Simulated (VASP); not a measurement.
Input of a VASP 6.6.1 run:

The input INCAR:

```
SYSTEM = Ni
PREC = Accurate ; ENCUT = 520
EDIFF = 1E-7 ; ISMEAR = -1
SIGMA = 0.1 ; LREAL = .FALSE.
LASPH = .TRUE. ; NELM = 100
ALGO = Normal ; ISIF = 2
LWAVE = .FALSE. ; LCHARG = .FALSE.
GGA = PS ; NBANDS = 22
```

File KPOINTS:

```
regular mesh
0
G
  10 10 15
  0 0 0
```

The input POSCAR:

```
Ni
1.0
    3.9824903096      0.0000000000      0.0000000000
   -1.9912451548      3.4489377785      0.0000000000
    0.0000000000      0.0000000000      2.3951558179
Ni
3
Direct
    1.0000000000      1.0000000000      0.0000000000
    0.3333333333      0.6666666667      0.5000000000
    0.6666666667      0.3333333333      0.5000000000
```

Potentials or basis: VASP PAW PBE potentials, release 64 (Ni).

Run with:

```console
$ cat potpaw_PBE.64/Ni/POTCAR > POTCAR
$ mpirun -np 1 vasp_std > vasp.out
```

Question: What does it give for the pressure?

Answer: -7.8 GPa.

Question: Estimate the band gap on the k mesh.

Answer: Zero (band 15 reaches 9.31 eV, above the bottom of band 16 at 8.76 eV).

Caveat: the PAW data sets were made with another functional, which shifts forces and pressure a little; the run has no spin polarisation. Spin polarisation is off, so any magnetic state and its effect on volume and gap are missing.

Cost: the PBEsol single point behind this (3 atoms in its input) took 78 s (wall time) on one MPI rank of Intel Xeon Platinum 8259CL (Skylake/Cascade Lake). The host was shared with other jobs, which can slow a run.
